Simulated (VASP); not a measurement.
# B2C (P-6m2) in VASP: further runs

Runs on B2C. Level: PBE. Tasks: single point.

Everything below comes from runs of VASP 6.6.1. Logs are shortened: lines on timing, memory, paths and dates and some standing lists are left out, and cuts for length are marked.

## Step 1: The cell of the first run

It takes space group P-6m2 (No. 187, hexagonal). The conventional cell has a = 2.623 Å, b = 2.623 Å, c = 3.331 Å, α = 90.00°, β = 90.00°, γ = 120.00°. Within 2.2 Å of B (site symmetry 3m) lie 2 B at 1.63 to 1.70 Å and 3 C at 1.72 Å. Within 2.3 Å of C (site symmetry -6m2) lie 6 B at 1.72 Å.

## Step 2: Single point, PBE

Input file INCAR:

```
PREC     = Accurate       # precision mode
ENCUT    = 520            # plane-wave cutoff, eV
EDIFF    = 1E-7           # SCF threshold, eV
ISMEAR   = 0              # smearing method
SIGMA    = 0.2            # smearing width, eV
LREAL    = False          # projectors in reciprocal space
LASPH    = True           # aspherical terms in the spheres
NELM     = 100            # most SCF steps
ALGO     = Normal         # electronic algorithm
ISIF     = 2              # what is computed and relaxed
LWAVE    = False          # write WAVECAR
LCHARG   = False          # write CHGCAR
GGA      = PE             # functional
NBANDS   = 19             # bands
```

Input file KPOINTS:

```
Automatic mesh
0
Gamma
  8 6 6
```

Input file POSCAR:

```
B2C
1.0
   -1.3116499112      2.2718442880      0.0000000000
    0.0000000000      0.0000000000      3.3313018529
    3.9349497336      2.2718442879      0.0000000000
B C
4 2
Direct
    0.5000000000      0.7451688345      0.5000000000
    1.0000000000      0.7451688345      1.0000000000
    0.5000000000      0.2548311655      0.5000000000
    1.0000000000      0.2548311655      1.0000000000
    0.5000000000      0.5000000000      0.1666666667
    1.0000000000      0.5000000000      0.6666666667
```

Potentials or basis: VASP PAW PBE potentials, release 64 (B, C).

Started as:

```console
$ cat potpaw_PBE.64/B/POTCAR potpaw_PBE.64/C/POTCAR > POTCAR
$ mpirun -np 1 vasp_std > vasp.out
```

OUTCAR:

```text
PREC = Accurate
   ENCUT = 520
   EDIFF = 1E-7
   ISMEAR = 0
   LREAL = False
   LASPH = True
   NELM = 100
   ISIF = 2
   GGA = PE

 ion  position               nearest neighbor table
   1  0.500  0.745  0.500-   3 1.63   3 1.70   5 1.72   6 1.72   6 1.72
   2  0.000  0.745  0.000-   4 1.63   4 1.70   6 1.72   5 1.72   5 1.72
   3  0.500  0.255  0.500-   1 1.63   1 1.70   5 1.72   6 1.72   6 1.72
   4  0.000  0.255  0.000-   2 1.63   2 1.70   6 1.72   5 1.72   5 1.72
   5  0.500  0.500  0.167-   1 1.72   3 1.72   2 1.72   4 1.72   2 1.72   4 1.72
   6  0.000  0.500  0.667-   2 1.72   4 1.72   3 1.72   1 1.72   1 1.72   3 1.72

  LATTYP: Found a simple orthorhombic cell.
 ALAT       =     2.6232998225
 B/A-ratio  =     1.2698898633
 C/A-ratio  =     1.7320508075

  Lattice vectors:

 A1 = (  -1.3116499112,   2.2718442880,   0.0000000000)
 A2 = (   0.0000000000,   0.0000000000,   3.3313018529)
 A3 = (   3.9349497336,   2.2718442879,   0.0000000000)

Analysis of symmetry for initial positions (statically):
=====================================================================
 Subroutine PRICEL returns following result:

  LATTYP: Found a hexagonal cell.
 ALAT       =     2.6232998224
 C/A-ratio  =     1.2698898633

  Lattice vectors:

 A1 = (   1.3116499112,   2.2718442879,   0.0000000000)
 A2 = (  -2.6232998224,   0.0000000001,   0.0000000000)
 A3 = (   0.0000000000,   0.0000000000,   3.3313018529)

   2 primitive cells build up your supercell.

 Routine SETGRP: Setting up the symmetry group for a
 simple orthorhombic supercell.

 Subroutine GETGRP returns: Found  4 space group operations
 (whereof  4 operations were pure point group operations)
 out of a pool of  8 trial point group operations.

The static configuration has the point symmetry C_2v.

Analysis of symmetry for dynamics (positions and initial velocities):
=====================================================================
 Subroutine PRICEL returns following result:

  LATTYP: Found a hexagonal cell.
 ALAT       =     2.6232998224
 C/A-ratio  =     1.2698898633

  Lattice vectors:

 A1 = (   1.3116499112,   2.2718442879,   0.0000000000)
 A2 = (  -2.6232998224,   0.0000000001,   0.0000000000)
 A3 = (   0.0000000000,   0.0000000000,   3.3313018529)

   2 primitive cells build up your supercell.

 Routine SETGRP: Setting up the symmetry group for a
 simple orthorhombic supercell.

 Subroutine GETGRP returns: Found  4 space group operations
 (whereof  4 operations were pure point group operations)
 out of a pool of  8 trial point group operations.

The dynamic configuration has the point symmetry C_2v.

 Subroutine INISYM returns: Found  4 space group operations
 (whereof  4 operations are pure point group operations),
 and found     2 'primitive' translations

----------------------------------------------------------------------------------------

                                     Primitive cell

  volume of cell :      19.8537

  direct lattice vectors                    reciprocal lattice vectors
     1.311649911  2.271844288  0.000000000     0.000000000  0.440171012  0.000000000
    -2.623299822  0.000000000  0.000000000    -0.381199279  0.220085506  0.000000000
     0.000000000  0.000000000  3.331301853     0.000000000  0.000000000  0.300182945

  length of vectors
     2.623299822  2.623299822  3.331301853     0.440171012  0.440171012  0.300182945

  position of ions in fractional coordinates (direct lattice)
     0.000000000  1.000000000  0.745168834
     0.000000000  1.000000000  0.254831166
     0.666666667  0.333333333  0.500000000

  ion indices of the primitive-cell ions
   primitive index   ion index
                 1           1
                 2           3
                 3           5

----------------------------------------------------------------------------------------

 KPOINTS: Automatic mesh

Automatic generation of k-mesh.
 Grid dimensions read from file:
 generate k-points for:    8    6    6

 Generating k-lattice:

  Cartesian coordinates                     Fractional coordinates (reciprocal lattice)
    -0.023824955  0.041266032  0.000000000     0.125000000  0.000000000  0.000000000
     0.000000000  0.000000000  0.050030491     0.000000000  0.166666667  0.000000000
     0.031766607  0.018340459  0.000000000     0.000000000  0.000000000  0.166666667

  Length of vectors
     0.047649910  0.050030491  0.036680918

  Shift w.r.t. Gamma in fractional coordinates (k-lattice)
     0.000000000  0.000000000  0.000000000

 Subroutine IBZKPT returns following result:
 ===========================================

 Found     80 irreducible k-points:

 Following reciprocal coordinates:
            Coordinates               Weight
  0.000000  0.000000  0.000000      1.000000
  0.125000  0.000000  0.000000      2.000000
  0.250000  0.000000  0.000000      2.000000
  0.375000  0.000000  0.000000      2.000000
  0.500000  0.000000  0.000000      1.000000
  0.000000  0.166667  0.000000      2.000000
[... 16 lines left out ...]
  0.250000  0.000000  0.166667      4.000000
  0.375000  0.000000  0.166667      4.000000
 [... further k-points ...]
   k-points           NKPTS =     80   k-points in BZ     NKDIM =     80   number of bands    NBANDS=     19
   number of dos      NEDOS =    301   number of ions     NIONS =      6
   total plane-waves  NPLWV =  20160
   dimension x,y,z NGX =    20 NGY =   28 NGZ =   36
   dimension x,y,z NGXF=    40 NGYF=   56 NGZF=   72
   ions per type =               4   2
   NGX,Y,Z   is equivalent  to a cutoff of  12.67, 13.97, 13.17 a.u.
   NGXF,Y,Z  is equivalent  to a cutoff of  25.35, 27.95, 26.34 a.u.
 SYSTEM =  unknown system
   PREC   = accura    normal or accurate (medium, high low for compatibility)
   ISTART =      0    job   : 0-new  1-cont  2-samecut
   ICHARG =      2    charge: 1-file 2-atom 10-const
   ISPIN  =      1    spin polarized calculation?
   LNONCOLLINEAR =      F non collinear calculations
   LSORBIT =      F    spin-orbit coupling
   LASPH  =      T    aspherical Exc in radial PAW
   ENCUT  =  520.0 eV  38.22 Ry    6.18 a.u.   4.88  6.19  8.45*2*pi/ulx,y,z
   NELM   =    100;   NELMIN=  2; NELMDL= -5     # of ELM steps
   EDIFF  = 0.1E-06   stopping-criterion for ELM
   LREAL  =      F    real-space projection
   EDIFFG = 0.1E-05   stopping-criterion for IOM
   NSW    =      0    number of steps for IOM
   IBRION =     -1    ionic relax: 0-MD 1-quasi-New 2-CG
   NFREE  =      0    steps in history (QN), initial steepest desc. (CG)
   ISIF   =      2    stress and relaxation
   ISYM   =      2    0-nonsym 1-usesym 2-fastsym
   POTIM  = 0.5000    time-step for ionic-motion
   TEBEG  =    0.0;   TEEND  =   0.0 temperature during run
   PSTRESS=    0.0 pullay stress
   NELECT =      20.0000    total number of electrons
   NUPDOWN=      -1.0000    fix difference up-down
   EMIN   =  10.00;   EMAX   =-10.00  energy-range for DOS
   EFERMI =   0.00;   METHOD = LEGACY
   ISMEAR =     0;   SIGMA  =   0.20  broadening in eV -4-tet -1-fermi 0-gaus
   EFERMI_NEDOS =   21; number of points for ismear=-14 and -15
   IALGO  =     38    algorithm
   IMIX   =      4    mixing-type and parameters
     AMIX     =   0.40;   BMIX     =  1.00
     AMIX_MAG =   1.60;   BMIX_MAG =  1.00
  volume/ion in A,a.u.               =       6.62        44.66
  Fermi-wavevector in a.u.,A,eV,Ry     =   1.302551  2.461464 23.084170  1.696639
  Thomas-Fermi vector in A             =   2.433611
   LORBIT       =      0    0 simple, 1 ext, 2 COOP (PROOUT), +10 PAW based schemes
   GGA     = PE    functional components
   LHFCALC =     F    Hartree Fock is set to
   AEXX    =    0.0000 exact exchange contribution
   IVDW    =     0    specifies the selected vdW correction
   LEPSILON=     F    determine dielectric tensor
   LRPA    =     F    only Hartree local field effects (RPA)
 non-spin polarized calculation
 Gauss-broadening in eV      SIGMA  =   0.20
  energy-cutoff  :      520.00
  volume of cell :       39.71
 maximum number of plane-waves:      1090
 NGX is ok and might be reduce to    20

 number of electron      19.9999999 magnetization

 Free energy of the ion-electron system (eV)
  ---------------------------------------------------
  ext. energy  EPLUGINS =         0.00000000
  ---------------------------------------------------
  free energy    TOTEN  =       -43.09979902 eV

  energy without entropy =      -43.08845381  energy(sigma->0) =      -43.09412641

 E-fermi :   7.6450     XC(G=0): -12.2232

 val. band max:        7.6439524015   @ k =   0.0000   0.3333   0.0000
 cond. band min:       7.7626245250   @ k =   0.3750   0.3333   0.1667
 fundamental gap:      0.1186721235
 Fermi energy:         7.6449577853

 k-point     1 :       0.0000    0.0000    0.0000
  band No.  band energies     occupation
      1     -11.0544      2.00000
      2      -6.1959      2.00000
      3      -4.6530      2.00000
      4       0.5154      2.00000
      5       1.6668      2.00000
      6       2.9531      2.00000
[... 11 lines left out ...]
     18      18.3213      0.00000
     19      18.3215      0.00000

 k-point     2 :       0.1250    0.0000    0.0000
  band No.  band energies     occupation
      1     -10.7905      2.00000
      2      -5.9551      2.00000
      3      -4.4395      2.00000
      4       0.7250      2.00000
      5       1.4663      2.00000
      6       1.8561      2.00000
[... 11 lines left out ...]
     18      17.4730      0.00000
     19      17.7393      0.00000

 k-point     3 :       0.2500    0.0000    0.0000
  band No.  band energies     occupation
      1     -10.0027      2.00000
      2      -5.2562      2.00000
      3      -3.9729      2.00000
      4      -0.9313      2.00000
      5       1.2018      2.00000
      6       2.3996      2.00000
[... 11 lines left out ...]
     18      16.8604      0.00000
     19      17.8074      0.00000

 k-point     4 :       0.3750    0.0000    0.0000
  band No.  band energies     occupation
      1      -8.7064      2.00000
      2      -5.0519      2.00000
      3      -3.7973      2.00000
      4      -1.5135      2.00000
      5      -0.1584      2.00000
      6       1.7337      2.00000
[... 11 lines left out ...]
     18      15.9309      0.00000
     19      17.8240      0.00000

 k-point     5 :       0.5000    0.0000    0.0000
  band No.  band energies     occupation
      1      -6.9545      2.00000
      2      -6.9545      2.00000
      3      -2.2210      2.00000
      4      -2.2210      2.00000
      5      -0.1160      2.00000
      6      -0.1160      2.00000
[... 11 lines left out ...]
     18      15.8826      0.00000
     19      18.1443      0.00000
[... 334 lines left out ...]
      2      -7.2638      2.00000
      3      -3.3263      2.00000
      4       0.6411      2.00000
      5       1.7794      2.00000
      6       3.1034      2.00000
[... 11 lines left out ...]
     18      17.9518      0.00000
     19      18.1281      0.00000

 k-point    22 :       0.1250    0.0000    0.1667
  band No.  band energies     occupation
      1     -10.6344      2.00000
      2      -7.0155      2.00000
      3      -3.1392      2.00000
      4       0.8416      2.00000
      5       1.6214      2.00000
      6       1.9664      2.00000
[... 11 lines left out ...]
     18      17.3191      0.00000
     19      17.4842      0.00000

 k-point    23 :       0.2500    0.0000    0.1667
  band No.  band energies     occupation
      1      -9.8479      2.00000
      2      -6.2916      2.00000
      3      -2.8893      2.00000
      4      -0.5882      2.00000
      5       1.0954      2.00000
      6       2.1434      2.00000
[... 11 lines left out ...]
     18      17.0938      0.00000
     19      17.3954      0.00000

 k-point    24 :       0.3750    0.0000    0.1667
  band No.  band energies     occupation
      1      -8.5554      2.00000
      2      -5.4306      2.00000
      3      -4.0055      2.00000
      4      -0.9141      2.00000
      5      -0.5695      2.00000
      6       2.3060      2.00000
[... 11 lines left out ...]
     18      16.0771      0.00000
     19      17.5405      0.00000

 [... further k-points ...]

------------------------ aborting loop because EDIFF is reached ----------------------------------------

  FORCE on cell =-STRESS in cart. coord.  units (eV):
  Direction    XX          YY          ZZ          XY          YZ          ZX
  --------------------------------------------------------------------------------------
  -------------------------------------------------------------------------------------
  Total        0.0040952      0.0774429      0.2321457     -0.0635210      0.0000000      0.0000000
  in kB        0.1652409      3.1247969      9.3670070     -2.5630507      0.0000000      0.0000000
  external PRESSURE =       4.2190149 kB  Pullay stress =       0.0000000 kB

 VOLUME and BASIS-vectors are now :
 -----------------------------------------------------------------------------
  energy-cutoff  :      520.00
  volume of cell :       39.71
      direct lattice vectors                 reciprocal lattice vectors
    -1.311649911  2.271844288  0.000000000    -0.190599639  0.330128259  0.000000000
     0.000000000  0.000000000  3.331301853     0.000000000  0.000000000  0.300182945
     3.934949734  2.271844288  0.000000000     0.190599639  0.110042753  0.000000000

 POSITION                                       TOTAL-FORCE (eV/Angst)
 -----------------------------------------------------------------------------------
      1.31165      2.27184      2.48238         0.003674      0.002121      0.028032
      0.00000      0.00000      2.48238         0.003674      0.002121      0.028032
      1.31165      2.27184      0.84892         0.003674      0.002121     -0.028032
      0.00000      0.00000      0.84892         0.003674      0.002121     -0.028032
      0.00000      1.51456      1.66565        -0.007347     -0.004242      0.000000
      2.62330      1.51456      1.66565        -0.007347     -0.004242      0.000000
 -----------------------------------------------------------------------------------
    total drift:                                0.000013      0.000007      0.000000

  FREE ENERGIE OF THE ION-ELECTRON SYSTEM (eV)
  ---------------------------------------------------
  free  energy   TOTEN  =       -43.0997990176 eV

  energy  without entropy=      -43.0884538107  energy(sigma->0) =      -43.09412641
```

Wall time 44 s (1 thread of Intel Xeon 8481C, shared host); peak memory 0.18 GiB.

Results:

```yaml
Free_energy: -43.0998 eV
Pressure: 0.4 GPa
Largest_force: 0.028 eV/Å
Band_gap_on_the_k_mesh: zero (bands 10 and 11 overlap by 3.62 eV)
```

Forces in eV/Å, atoms in the order of the input:
```
B    0.004  0.002  0.028
B    0.004  0.002  0.028
B    0.004  0.002 -0.028
B    0.004  0.002 -0.028
C   -0.007 -0.004  0.000
C   -0.007 -0.004  0.000
```

Stress tensor (GPa, compression positive):
```
 0.02 -0.26  0.00
-0.26  0.31  0.00
 0.00  0.00  0.94
```

## Step 3: Single point, PBE, collinear spin

Input file INCAR:

```
SYSTEM = B2C
PREC = Accurate
ENCUT = 520
EDIFF = 1E-6
ISMEAR = 0
SIGMA = 0.1
LREAL = .FALSE.
LASPH = .TRUE.
NELM = 150
ALGO = Normal
ISIF = 2
LWAVE = .FALSE.
LCHARG = .TRUE.
ISPIN = 2
MAGMOM = 0 0 1
LORBIT = 11
GGA = PE
LELF = .TRUE.
LVHAR = .TRUE.
NBANDS = 16
```

Input file KPOINTS:

```
Automatic mesh
0
G
  6 6 6
  0 0 0
```

Input file POSCAR:

```
B2C
1.0
    2.6244497575      0.0000000000      0.0000000000
   -1.3122248787      2.2728401609      0.0000000000
    0.0000000000      0.0000000000      3.3288020710
B C
2 1
Direct
    0.0000000000      0.0000000000      0.7452180371
    0.0000000000      0.0000000000      0.2547819629
    0.3333333333      0.6666666667      0.5000000000
```

Potentials or basis: VASP PAW PBE potentials, release 64 (B, C).

Started as:

```console
$ cat potpaw_PBE.64/B/POTCAR potpaw_PBE.64/C/POTCAR > POTCAR
$ mpirun -np 1 vasp_std > vasp.out
```

It took 8.5 s on 1 thread of Intel Xeon 8481C, shared host; peak memory 0.14 GiB.

The run converged. Its results:

```yaml
Free_energy: -21.5476 eV
Pressure: 0.5 GPa
Largest_force: 0.025 eV/Å
Band_gap_on_the_k_mesh: zero (filled and empty bands overlap)
Net_moment: 0.00 μB per cell
Valence_electrons_inside_the_program's_atomic_spheres: B 2.00; C 2.52
```

Forces on the atoms (eV/Å):
```
B    0.000  0.000 -0.025
B    0.000  0.000  0.025
C    0.000  0.000  0.000
```

Stress tensor (GPa, compression positive):
```
-1.09  0.00  0.00
 0.00 -1.09  0.00
 0.00  0.00  3.76
```

Levels at points of the mesh, in eV from the Fermi level:
Spin up:
```csv
k point,band 3,band 4,band 5,band 6,band 7,band 8
"(0.00, 0.00, 0.00)",-6.62,-2.08,-2.08,5.52,5.52,7.26
"(0.50, 0.00, 0.00)",-5.36,-4.90,-4.23,2.62,3.45,5.84
"(0.00, 0.00, 0.50)",-1.48,-1.48,1.38,5.20,5.94,5.94
"(0.50, 0.00, 0.50)",-7.99,-6.18,-4.61,3.28,4.07,5.11
```
Spin down:
| k point | band 2 | band 3 | band 4 | band 5 | band 6 | band 7 | band 8 | band 9 |
| --- | --- | --- | --- | --- | --- | --- | --- | --- |
| (0.00, 0.00, 0.00) | -7.80 | -6.62 | -2.08 | -2.08 | 5.52 | 5.52 | 7.26 | 10.01 |
| (0.50, 0.00, 0.00) | -12.96 | -5.36 | -4.90 | -4.23 | 2.62 | 3.45 | 5.84 | 7.77 |
| (0.00, 0.00, 0.50) | -12.77 | -1.48 | -1.48 | 1.38 | 5.20 | 5.94 | 5.94 | 7.21 |
| (0.50, 0.00, 0.50) | -12.17 | -7.99 | -6.18 | -4.61 | 3.28 | 4.07 | 5.11 | 13.17 |

Caveat: the k points lie up to 0.46 Å⁻¹ apart, too coarse for converged energies and pressures of a metal.

The gap in the log of VASP goes by the Fermi energy; the results here count the filled bands.